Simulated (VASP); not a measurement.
# SiC (F-43m) in VASP: G0W0 quasiparticle levels with PBE

Aim: the G0W0 quasiparticle levels of SiC with PBE.

Everything below comes from runs of VASP 6.6.1. Logs are shortened: lines on timing, memory, paths and dates and some standing lists are left out, and cuts for length are marked.

**1. The cell of the first run**

It takes space group F-43m (No. 216, cubic). Conventional cell: a = 4.356 Å, b = 4.356 Å, c = 4.356 Å, α = 90.00°, β = 90.00°, γ = 90.00°. Si (site symmetry -43m) has 4 C at 1.89 Å within 2.5 Å. Within 2.5 Å of C (site symmetry -43m) lie 4 Si at 1.89 Å.

**2. G0W0 quasiparticle levels, PBE**

POSCAR reads:

```
SiC
1.0
    0.0000000000      2.1780497436      2.1780497436
    2.1780497436      0.0000000000      2.1780497436
    2.1780497436      2.1780497436      0.0000000000
Si C
1 1
Direct
    0.2500000000      0.2500000000      0.2500000000
    0.0000000000      0.0000000000      0.0000000000
```

INCAR.step1 reads:

```
PREC = Accurate
ENCUT = 500
EDIFF = 1E-8
ISMEAR = 0
SIGMA = 0.01
LREAL = F
LASPH = T
NELM = 80
ALGO = Normal
LWAVE = T
LCHARG = F
GGA = PE
```

INCAR.step2 reads:

```
PREC = Accurate
ENCUT = 500
EDIFF = 1E-8
ISMEAR = 0
SIGMA = 0.01
LREAL = F
LASPH = T
NELM = 1
ALGO = Exact
LWAVE = T
LCHARG = F
GGA = PE
NBANDS = 37
LOPTICS = T
ISTART = 1
```

INCAR.step3 reads:

```
PREC = Accurate
ENCUT = 500
EDIFF = 1E-8
ISMEAR = 0
SIGMA = 0.01
LREAL = F
LASPH = T
ALGO = EVGW0
LWAVE = F
LCHARG = F
GGA = PE
NELMGW = 1
NBANDS = 37
ENCUTGW = 80.0
NOMEGA = 96
PRECFOCK = Fast
ISTART = 1
NBANDSGW = 12
OMEGAMAX = 30
```

KPOINTS reads:

```
regular mesh
0
Gamma
  10 10 10
```

Potentials or basis: VASP PAW PBE potentials, release 64 (Si_GW, C_GW).

The run is started by

```
cat potpaw_PBE.64/Si_GW/POTCAR potpaw_PBE.64/C_GW/POTCAR > POTCAR
cp INCAR.step1 INCAR
mpirun -np 1 vasp_std > vasp.out
cp INCAR.step2 INCAR
mpirun -np 1 vasp_std > vasp.out
cp INCAR.step3 INCAR
mpirun -np 1 vasp_std > vasp.out
```

OUTCAR:

```text
PREC = Accurate
   ENCUT = 500
   EDIFF = 1E-8
   ISMEAR = 0
   LREAL = F
   LASPH = T
   GGA = PE
   NELMGW = 1
   ENCUTGW = 80.0
   PRECFOCK = Fast
   ISTART = 1

 ion  position               nearest neighbor table
   1  0.250  0.250  0.250-   2 1.89   2 1.89   2 1.89   2 1.89
   2  0.000  0.000  0.000-   1 1.89   1 1.89   1 1.89   1 1.89

  LATTYP: Found a face centered cubic cell.
 ALAT       =     4.3560994872

  Lattice vectors:

 A1 = (   0.0000000000,   2.1780497436,   2.1780497436)
 A2 = (   2.1780497436,   0.0000000000,   2.1780497436)
 A3 = (   2.1780497436,   2.1780497436,   0.0000000000)

Analysis of symmetry for initial positions (statically):
=====================================================================
 Subroutine PRICEL returns:
 Original cell was already a primitive cell.

 Routine SETGRP: Setting up the symmetry group for a
 face centered cubic supercell.

 Subroutine GETGRP returns: Found 24 space group operations
 (whereof 24 operations were pure point group operations)
 out of a pool of 48 trial point group operations.

The static configuration has the point symmetry T_d .

Analysis of symmetry for dynamics (positions and initial velocities):
=====================================================================
 Subroutine PRICEL returns:
 Original cell was already a primitive cell.

 Routine SETGRP: Setting up the symmetry group for a
 face centered cubic supercell.

 Subroutine GETGRP returns: Found 24 space group operations
 (whereof 24 operations were pure point group operations)
 out of a pool of 48 trial point group operations.

The dynamic configuration has the point symmetry T_d .

 Subroutine INISYM returns: Found 24 space group operations
 (whereof 24 operations are pure point group operations),
 and found     1 'primitive' translations

----------------------------------------------------------------------------------------
[... 90 lines left out ...]
   LASPH  =      T    aspherical Exc in radial PAW
   ENCUT  =  500.0 eV  36.75 Ry    6.06 a.u.   5.62  5.62  5.62*2*pi/ulx,y,z
   NELM   =     60;   NELMIN=  2; NELMDL=  0     # of ELM steps
   EDIFF  = 0.1E-07   stopping-criterion for ELM
   LREAL  =      F    real-space projection
   EDIFFG = 0.1E-06   stopping-criterion for IOM
   NSW    =      0    number of steps for IOM
   IBRION =     -1    ionic relax: 0-MD 1-quasi-New 2-CG
   NFREE  =      0    steps in history (QN), initial steepest desc. (CG)
   ISIF   =      0    stress and relaxation
   ISYM   =      3    0-nonsym 1-usesym 2-fastsym
   POTIM  = 0.5000    time-step for ionic-motion
   TEBEG  =    0.0;   TEEND  =   0.0 temperature during run
   PSTRESS=    0.0 pullay stress
   NELECT =       8.0000    total number of electrons
   NUPDOWN=      -1.0000    fix difference up-down
   EMIN   =  10.00;   EMAX   =-10.00  energy-range for DOS
   EFERMI =   0.00;   METHOD = LEGACY
   ISMEAR =     0;   SIGMA  =   0.01  broadening in eV -4-tet -1-fermi 0-gaus
   EFERMI_NEDOS =   21; number of points for ismear=-14 and -15
   IALGO  =     38    algorithm
   IMIX   =      4    mixing-type and parameters
     AMIX     =   0.40;   BMIX     =  1.00
     AMIX_MAG =   1.60;   BMIX_MAG =  1.00
  volume/ion in A,a.u.               =      10.33        69.73
  Fermi-wavevector in a.u.,A,eV,Ry     =   1.193146  2.254720 19.369228  1.423598
  Thomas-Fermi vector in A             =   2.329168
   LORBIT       =      0    0 simple, 1 ext, 2 COOP (PROOUT), +10 PAW based schemes
   GGA     = PE    functional components
   LHFCALC =     T    Hartree Fock is set to
   PRECFOCK=fast      Normal, Fast or Accurate (Low or Medium for compatibility)
   ENCUT4O =  -1.0   cutoff for four orbital integrals eV
   NKREDX  =     1    reduce k-point grid by
   NKREDY  =     1    reduce k-point grid by
   NKREDZ  =     1    reduce k-point grid by
   AEXX    =    1.0000 exact exchange contribution
   HFSCREEN=    0.0000 screening length (either q_TF or 0.3 A-1)
   HFSCREENC=   0.0000 screening length for correlation (either q_TF or 0.3 A-1)
   ENCUTFOCK=  -1.0 apply spherical cutoff to Coloumb kernel
   IVDW    =     0    specifies the selected vdW correction
   LEPSILON=     F    determine dielectric tensor
   LRPA    =     F    only Hartree local field effects (RPA)
   LRPAFORCE           =     F    calculate RPA forces
   ENCUTGW             =  80.0    cutoff for response function in eV
   ENCUTGWSOFT         =  64.0    soft cutoff for Coulomb kernel in GW response function in eV
   ENCUTLF             =  -1.0    cutoff for local field effects
   NELMGW              =     1    number of iterations in solving QP/BSE equation
   NELMHF              =     1    number of iterations in the inner HF iteration
   NKREDLFX            =     1    NKREDLFY  =   1   NKREDLFZ  =   1
 non-spin polarized calculation
 Gauss-broadening in eV      SIGMA  =   0.01
  energy-cutoff  :      500.00
  volume of cell :       20.66
 maximum number of plane-waves:       544
  NGX = 14; NGY = 14; NGZ = 14
   NGX = 11   NGY = 11   NGZ = 11
 maximum number of plane-waves:        40
 NGX is ok and might be reduce to    12

 QP shifts <psi_nk| G(iteration)W_0 |psi_nk>: iteration 1
 for sc-GW calculations column KS-energies equals QP-energies in previous step
 and V_xc(KS)=  KS-energies - (<T + V_ion + V_H > + <T+V_H+V_ion>^1  + <V_x>^1)

 k-point   1 :       0.0000    0.0000    0.0000
  band No.  KS-energies  QP-energies   sigma(KS)   V_xc(KS)     V^pw_x(r,r')   Z            occupation Imag(sigma)

      1      -7.6348      -8.4231     -13.8339     -12.7422     -21.7037       0.7221       2.0000       1.3991
      2       7.7822       7.6360     -14.9929     -14.8084     -17.3707       0.7924       2.0000       0.0579
      3       7.7822       7.6360     -14.9929     -14.8084     -17.3707       0.7924       2.0000       0.0579
      4       7.7822       7.6360     -14.9929     -14.8084     -17.3707       0.7924       2.0000       0.0579
      5      14.0264      14.8838     -12.0903     -13.1827      -7.4485       0.7848       0.0000      -0.0971
      6      15.0952      15.9567     -10.4677     -11.5498      -5.7898       0.7962       0.0000      -0.0962
      7      15.0952      15.9567     -10.4677     -11.5498      -5.7898       0.7962       0.0000      -0.0962
      8      15.0952      15.9567     -10.4677     -11.5498      -5.7898       0.7962       0.0000      -0.0962
      9      22.2850      23.2906     -10.1568     -11.4326      -4.5181       0.7883       0.0000      -0.2898
     10      22.2850      23.2906     -10.1568     -11.4326      -4.5181       0.7883       0.0000      -0.2898
     11      24.2657      24.7289      -9.2071      -9.7991      -2.9194       0.7825       0.0000      -0.4502
     12      25.0592      25.5874      -9.5953     -10.2768      -2.9655       0.7752       0.0000      -0.7527
[... 356 lines left out ...]
      1      -4.4915      -5.1511     -14.2400     -13.3371     -21.2616       0.7305       2.0000       0.9119
      2       2.1968       1.6593     -14.3226     -13.6014     -18.5287       0.7453       2.0000       0.1884
      3       4.6261       4.1473     -13.9332     -13.3137     -16.9554       0.7728       2.0000       0.0916
      4       5.1536       4.7174     -14.2429     -13.6804     -17.2081       0.7754       2.0000       0.0834
      5      10.6518      11.1761     -10.1292     -10.7744      -6.2206       0.8124       0.0000      -0.0664
      6      13.4105      14.1406     -10.2699     -11.1699      -6.0023       0.8112       0.0000      -0.0765
      7      19.4122      20.4817     -11.4816     -12.8842      -5.5681       0.7625       0.0000      -0.2474
      8      19.7198      20.7681     -11.1545     -12.5298      -5.1343       0.7623       0.0000      -0.2697
      9      21.5614      22.7135     -11.8980     -13.4308      -5.4152       0.7516       0.0000      -0.3742
     10      25.8395      26.8074     -10.2243     -11.4742      -3.6114       0.7743       0.0000      -0.6146
     11      29.0417      29.9793     -10.5026     -11.7237      -3.4920       0.7678       0.0000      -0.9234
     12      30.1124      31.2840     -10.7799     -12.2973      -3.8572       0.7721       0.0000      -0.9910

 [... further k-points ...]
```

OUTCAR.step1:

```text
PREC = Accurate
   ENCUT = 500
   EDIFF = 1E-8
   ISMEAR = 0
   LREAL = F
   LASPH = T
[... 483 lines left out ...]
 -----------------------------------------------------------------------------------
      1.08902      1.08902      1.08902         0.000000      0.000000      0.000000
      0.00000      0.00000      0.00000        -0.000000     -0.000000     -0.000000
 -----------------------------------------------------------------------------------
    total drift:                                0.000000      0.000000     -0.000000

  FREE ENERGIE OF THE ION-ELECTRON SYSTEM (eV)
  ---------------------------------------------------
  free  energy   TOTEN  =       -15.0546933835 eV

  energy  without entropy=      -15.0546933835  energy(sigma->0) =      -15.05469338
```

It took 16 min on 1 thread of Intel Xeon 8259CL, shared host; peak memory 0.93 GiB.

Results:

```
Quasiparticle gap                                   : 1.93 eV
Least direct quasiparticle gap                      : 5.45 eV
Band gap of the starting levels on the mesh         : 1.36 eV
Least direct gap of the starting levels on the mesh : 4.54 eV
```

Caveat: bands, screening cutoff and mesh are small and nothing is extrapolated, so the quasiparticle values aren't converged.
